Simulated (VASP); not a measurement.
**Co: single point with LDA**

The system is Co.

```
Co
1.0
     2.50384    0.00000    0.00000
    -1.25192    2.16839    0.00000
     0.00000    0.00000    4.09020
Co
2
Cartesian
  0.0000 1.4456 3.0273
  1.2519 0.7228 1.0629
```

```
Program                : VASP 6.6.1
Task                   : single point
Functional             : LDA
Potentials or basis    : VASP PAW LDA potentials, release 64 (Co)
Cutoff                 : 520 eV
k mesh                 : 12 × 12 × 7
Occupations            : fermi-dirac, width 0.05 eV
Spin                   : collinear spin, ferromagnetic start
Starting moments       : [2.0, 2.0] μB
Dipole correction      : no
Further INCAR settings : ALGO = Fast; EDIFF = 1e-07; NBANDS = 20
```

```
Pressure                                              : -21.8 GPa
Largest force                                         : 0.346 eV/Å
Net moment                                            : 3.14 μB per cell
Site moments                                          : Co +1.57 μB
Valence electrons inside the program's atomic spheres : Co 8.24
```

Forces on the atoms (eV/Å):
```
Co   0.000  0.000  0.346
Co   0.000  0.000 -0.346
```

Stress tensor (GPa, compression positive):
```
-20.97   0.00   0.00
  0.00 -20.97   0.00
  0.00   0.00 -23.57
```

Levels at points of the mesh, in eV from the Fermi level:
Spin up:
| k point | band 9 | band 10 | band 11 | band 12 | band 13 | band 14 |
| --- | --- | --- | --- | --- | --- | --- |
| (0.00, 0.00, 0.00) | -1.71 | -0.67 | -0.67 | -0.14 | 6.04 | 21.90 |
| (0.50, 0.00, 0.00) | -0.49 | -0.37 | 1.37 | 3.31 | 9.30 | 10.23 |
Spin down:
```
           k point  band 5  band 6  band 7  band 8  band 9  band 10
(0.00, 0.00, 0.00)   -0.98   -0.67   -0.67   -0.16   -0.16     0.03
(0.50, 0.00, 0.00)   -1.10   -1.04   -0.65    1.10    1.19     1.27
```

Run time: 88 s on 1 thread of AMD EPYC 7R13 Processor (Zen 3), on a shared host, peak memory 0.15 GiB.

Caveat: the cell stands under tension.
